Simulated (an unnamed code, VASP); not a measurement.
**One calculation of Au, two programs**

```
Au
1.0
     1.43178   -2.47997    0.00000
     1.43178    2.47997    0.00000
     0.00000    0.00000    4.79832
Au
2
Direct
  0.66665 0.33335 0.25000
  0.33335 0.66665 0.75000
```

Alike in both runs: functional PBEsol; k mesh 16 × 16 × 10; occupations fermi-dirac, width 0.15 eV; no spin polarisation.

The unnamed code relaxed the structure, and its values are those at the end. VASP's run is a single point on that final structure, the one shown.

```csv
,VASP,unnamed code
version,VASP 6.6.1,unnamed code
potentials or method,"VASP PAW PBE potentials, release 64 (Au)","scalar-relativistic, plane waves, PAW"
plane-wave cutoff (eV),520,420
valence electrons in the cell,22,38
```

|  | VASP | unnamed code | unnamed code less VASP |
| --- | --- | --- | --- |
| gap on the k mesh at the Fermi level (eV) | none | none | - |
| pressure (GPa) | -0.2 | 0.0 | +0.21 |

VASP's potentials were made for PBE, not for PBEsol. A gap of «none» marks a metal or a gap that the smearing closes. The functional is the same, so the differences come from potentials, cutoffs and numerics. VASP's potentials hold 22 valence electrons a cell and the unnamed code's 38, so a difference there can come from the potentials and not from the codes.

Spin-orbit coupling is off throughout.

How long it took:

- unnamed code: 99 s of wall time on 1 thread of an Intel Xeon Platinum 8259CL (Skylake/Cascade Lake), started by `dft run input.yaml --threads 1 --pin off --max-ram 3072MiB --backend cpu --events-out ev --progress --plain --runs-dir out`.

Each time is that of a single run on a host shared with other jobs, which can slow it. The unnamed code's time covers its whole relaxation, of 7 steps. The unnamed code was a development build. These times show the scale of the cost.
